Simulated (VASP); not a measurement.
Set up this calculation in VASP 6.6.1, as the native input.

| Property | Result |
| --- | --- |
| Task | single point |
| Functional | PBE |
| Potentials or basis | VASP PAW PBE potentials, release 64 (Al, Ga_d, Sb) |
| Cutoff | 500 eV |
| k mesh | 6 × 6 × 1 |
| Occupations | gaussian, width 0.1 eV |
| Spin | no spin polarisation |
| Dipole correction | no |
| Further INCAR settings | ALGO = Normal; EDIFF = 1e-06; NBANDS = 46 |

The structure of Al2GaSb3 lies in POSCAR:

```
Al2GaSb3
1.0
    4.3857226000      0.0000000000      0.0000000000
   -2.1928613000      3.7981472000      0.0000000000
    0.0000000000      0.0000000000     21.6720610000
Al Ga Sb
4 2 6
Direct
    0.0000000000      0.0000000000      0.1668620000
    0.0000000000      0.0000000000      0.8331120000
    0.6666667000      0.3333333000      0.0000470000
    0.6666667000      0.3333333000      0.3336130000
    0.0000000000      0.0000000000      0.5005280000
    0.6666667000      0.3333333000      0.6667590000
    0.0000000000      0.0000000000      0.2916330000
    0.0000000000      0.0000000000      0.6250100000
    0.0000000000      0.0000000000      0.9579790000
    0.6666667000      0.3333333000      0.1248180000
    0.6666667000      0.3333333000      0.4584980000
    0.6666667000      0.3333333000      0.7913410000
```

One way to write it, as run:

INCAR

```
SYSTEM = Al2GaSb3
PREC = Accurate ; ENCUT = 500
EDIFF = 1E-6 ; ISMEAR = 0
SIGMA = 0.1 ; LREAL = .False.
LASPH = .True. ; NELM = 120
ALGO = Normal ; ISIF = 2
LWAVE = .False. ; LCHARG = .False.
GGA = PE ; NBANDS = 46
GGA_COMPAT = .False.
```

KPOINTS

```
regular mesh
0
Gamma
  6 6 1
  0 0 0
```

Potentials or basis: VASP PAW PBE potentials, release 64 (Al, Ga_d, Sb).

Launch:

```console
$ cat potpaw_PBE.64/Al/POTCAR potpaw_PBE.64/Ga_d/POTCAR potpaw_PBE.64/Sb/POTCAR > POTCAR
$ mpirun -np 1 vasp_std > vasp.out
```

Results of the run:

```yaml
Pressure: 0.1 GPa
Largest_force: 0.009 eV/Å
Band_gap_on_the_k_mesh: 0.39 eV
```

Caveat: semilocal functionals underestimate gaps, and a narrow one can read as zero; spin-orbit coupling is left out, which moves the levels of the heavy elements.

It took 2.3 min on 1 thread of Intel(R) Xeon(R) Processor (Emerald Rapids), with other jobs on the host, peak memory 0.46 GiB.
